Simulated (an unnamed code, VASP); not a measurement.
## GaSb: VASP beside the unnamed code

```
CELL_PARAMETERS angstrom
0.00000 3.06324 3.06324
3.06324 0.00000 3.06324
3.06324 3.06324 0.00000
ATOMIC_POSITIONS crystal
Ga 0.00000 0.00000 0.00000
Sb 0.75000 0.75000 0.75000
```

Alike in both runs: functional PBE; dispersion D3(BJ); k mesh 16 × 16 × 16; occupations gaussian, width 0.1 eV; no spin polarisation.

The unnamed code relaxed the structure, and its values are those at the end. VASP's run is a single point on that final structure, the one shown.

|  | VASP | unnamed code |
| --- | --- | --- |
| version | VASP 6.6.1 | unnamed code |
| potentials or method | VASP PAW PBE potentials, release 64 (Ga_d, Sb) | scalar-relativistic, plane waves, PAW |
| plane-wave cutoff (eV) | 500 | 420 |
| valence electrons in the cell | 18 | 28 |

```csv
,VASP,unnamed code,unnamed code less VASP
gap on the k mesh at the Fermi level (eV),none,none,-
pressure (GPa),0.1,0.1,-0.07
```

A gap of «none» marks a metal or a gap that the smearing closes. VASP's potentials hold 18 valence electrons a cell and the unnamed code's 28, so a difference there can come from the potentials and not from the codes.

Spin-orbit coupling is off throughout.

Time and hardware:

|  | VASP | unnamed code |
| --- | --- | --- |
| wall time | not given | 39 s |
| run on | 1 core | 1 thread |
| processor | Intel Xeon 8259CL | Arm Neoverse V2 |
| launch command | `mpirun -np 1 vasp_std > vasp.out` | `dft run input.yaml --threads 1 --pin off --max-ram 2560MiB --backend cpu --events-out ev --progress --plain --runs-dir out` |

Each time is that of a single run on a host shared with other jobs, which can slow it. The unnamed code's time covers its whole relaxation, of 3 steps. The unnamed code was a development build. These times show the scale of the cost.
